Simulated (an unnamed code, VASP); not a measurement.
**FeO: VASP beside the unnamed code**

The input INCAR:

```
SYSTEM = FeO
ALGO = Normal
EDIFF = 1E-6
ENCUT = 600
GGA_COMPAT = .False.
ISIF = 2
ISMEAR = 0
ISPIN = 2
LASPH = .True.
LCHARG = .False.
LDAU = .True.
LDAUJ = 0 0
LDAUL = 2 -1
LDAUPRINT = 1
LDAUTYPE = 2
LDAUU = 1 0
LMAXMIX = 4
LORBIT = 11
LREAL = .False.
LWAVE = .False.
MAGMOM = 3.63 -3.63 0 0
NBANDS = 26
NELM = 200
PREC = Accurate
SIGMA = 0.05
```

The input KPOINTS:

```
k-points
0
Gamma
  8 8 4
  0 0 0
```

Contents of POSCAR:

```
FeO
1.0
    1.5176821100      0.8762341800      2.5157945800
   -1.5176821100      0.8762341800      2.5157945800
    0.0000000000     -3.5049367000      5.0315891600
Fe O
2 2
Direct
    0.0000000000      0.0000000000      0.0000000000
    0.0000000000      0.0000000000      0.5000000000
    0.5000000000      0.5000000000      0.2500000000
    0.5000000000      0.5000000000      0.7500000000
```

Input for the unnamed code:

```yaml
crystal:
  lattice:
    - [1.51768211, 0.87623418, 2.51579458]
    - [-1.51768211, 0.87623418, 2.51579458]
    - [0.0, -3.5049367, 5.03158916]
  atoms:
    - { symbol: Fe, position: [0.0, 0.0, 0.0], spin: 4.0 }
    - { symbol: O, position: [0.5, 0.5, 0.25] }
    - { symbol: Fe, position: [0.0, 0.0, 0.5], spin: -4.0 }
    - { symbol: O, position: [0.5, 0.5, 0.75] }
basis:
  ecutwfc: 420
  ecutrho_ratio: 4
kpoints:
  mp_grid: { grid: [8, 8, 4] }
hamiltonian:
  xc: lda
  hubbard:
    sites:
      - { site: 0, l: d, u_eff: 1.0, starting_ns: [{ spin: up, occupation_matrix: s0up }, { spin: down, occupation_matrix: s0down }] }
      - { site: 2, l: d, u_eff: 1.0, starting_ns: [{ spin: up, occupation_matrix: s2up }, { spin: down, occupation_matrix: s2down }] }
    occupation_matrices:
      s0up:
        matrix:
          - [0.97, 0.0, 0.0, 0.0, 0.0]
          - [0.0, 0.97, 0.0, 0.0, 0.0]
          - [0.0, 0.0, 0.97, 0.0, 0.0]
          - [0.0, 0.0, 0.0, 0.97, 0.0]
          - [0.0, 0.0, 0.0, 0.0, 0.97]
      s0down:
        matrix:
          - [0.2114, -0.27221, 0.18289, -0.17439, 0.08507]
          - [-0.27221, 0.40715, -0.26011, 0.24802, -0.12098]
          - [0.18289, -0.26011, 0.19476, -0.16664, 0.08129]
          - [-0.17439, 0.24802, -0.16664, 0.17888, -0.0775]
          - [0.08507, -0.12098, 0.08129, -0.0775, 0.05781]
      s2up:
        matrix:
          - [0.2114, -0.27221, 0.18289, -0.17439, 0.08507]
          - [-0.27221, 0.40715, -0.26011, 0.24802, -0.12098]
          - [0.18289, -0.26011, 0.19476, -0.16664, 0.08129]
          - [-0.17439, 0.24802, -0.16664, 0.17888, -0.0775]
          - [0.08507, -0.12098, 0.08129, -0.0775, 0.05781]
      s2down:
        matrix:
          - [0.97, 0.0, 0.0, 0.0, 0.0]
          - [0.0, 0.97, 0.0, 0.0, 0.0]
          - [0.0, 0.0, 0.97, 0.0, 0.0]
          - [0.0, 0.0, 0.0, 0.97, 0.0]
          - [0.0, 0.0, 0.0, 0.0, 0.97]
    ns_hold: { iters: 12 }
scf:
  occupations: { method: gaussian, width: 0.05 }
  lower_state_search: "off"
  max_iter: 150
output:
  forces: true
  stress: true
  eigenvalues: true
  populations: true
  hubbard: { sites: [{ site: 0, l: d }, { site: 2, l: d }] }
  write_density: true
  write_potential: true
  elf: true
  volumetric_format: npy
magnetization:
  spin_polarized: true
```

Alike in both runs: task single point; functional LDA; k mesh 8 × 8 × 4; occupations gaussian, width 0.05 eV; collinear spin; Hubbard terms Fe d U = 1.0 eV.

|  | VASP | unnamed code |
| --- | --- | --- |
| version | VASP 6.6.1 | unnamed code |
| potentials or method | VASP PAW LDA potentials, release 64 (Fe, O) | scalar-relativistic, plane waves, PAW |
| plane-wave cutoff (eV) | 600 | 420 |
| valence electrons in the cell | 28 | 44 |

```csv
,VASP,unnamed code,unnamed code less VASP
gap on the k mesh at the Fermi level (eV),none,none,-
pressure (GPa),-17.1,-16.2,+0.94
net moment per atom (μB),0.00,0.00,0.000
size of the moment on the site where the two differ most (μB),3.45,3.30,-0.154
```

LDA's correlation is that of Perdew and Zunger in VASP and of Perdew and Wang (1992) in the unnamed code. Site moments also hang on the region over which each program counts them. The programs project onto different local orbitals, so the same U acts differently, and such runs can settle in different states. A gap of «none» marks a metal or a gap that the smearing closes. VASP's potentials hold 28 valence electrons a cell and the unnamed code's 44, so a difference there can come from the potentials and not from the codes. The unnamed code's warnings: filled band counts differ across k points, specified occupation not kept, symmetry narrowed by occupation matrices.

Run times:

|  | VASP | unnamed code |
| --- | --- | --- |
| wall time | not given | 58 s |
| run on | 1 core | 2 threads |
| processor | virtual AMD Turin | Arm Neoverse V1 |
| launch command | `mpirun -np 1 vasp_std > vasp.out` | `dft run input.yaml --threads 2 --pin off --max-ram 3072MiB --backend cpu --events-out ev --progress --plain --runs-dir out` |

Each time is that of a single run on a host shared with other jobs, which can slow it. A time includes anything else that the run computed. The unnamed code was a development build. These times show the scale of the cost.
